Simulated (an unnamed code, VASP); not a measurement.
# La: VASP beside the unnamed code

```
La
1.0
     3.59962    0.00000    0.00000
    -1.79981    3.11736    0.00000
     0.00000    0.00000   11.55244
La
4
Direct
  0.00000 0.00000 0.00000
  0.00000 0.00000 0.50000
  0.33333 0.66667 0.75000
  0.66667 0.33333 0.25000
```

Alike in both runs: task single point; functional LDA; k mesh 10 × 10 × 3; occupations methfessel-paxton of order 1, width 0.6 eV; no spin polarisation.

```csv
,VASP,unnamed code
version,VASP 6.6.1,unnamed code
potentials or method,"VASP PAW LDA potentials, release 64 (La)","plane waves (420 eV) with PAW, scalar-relativistic"
plane-wave cutoff (eV),520,420
valence electrons in the cell,44,44
```

VASP gave:

* pressure (GPa): -0.2

Task: Which values does the unnamed code return?

Result: Pressure (GPa): -0.1.

The unnamed code warns that its potentials were made for another functional, while VASP's fit it. LDA's correlation is that of Perdew and Zunger in VASP and of Perdew and Wang (1992) in the unnamed code.

Spin-orbit coupling is off throughout.

How long it took:

|  | VASP | unnamed code |
| --- | --- | --- |
| wall time | not given | 4.2 s |
| run on | 1 core | 2 threads |
| processor | Intel Xeon 8259CL | Arm Neoverse V1 |
| launch command | `mpirun -np 1 vasp_std > vasp.out` | `dft run input.yaml --threads 2 --pin off --max-ram 5120MiB --backend cpu --events-out ev --progress --plain --runs-dir out` |

Each run was timed once on a shared host, so it is rough. A time includes anything else that the run computed. The unnamed code was a development build. These times show the scale of the cost.
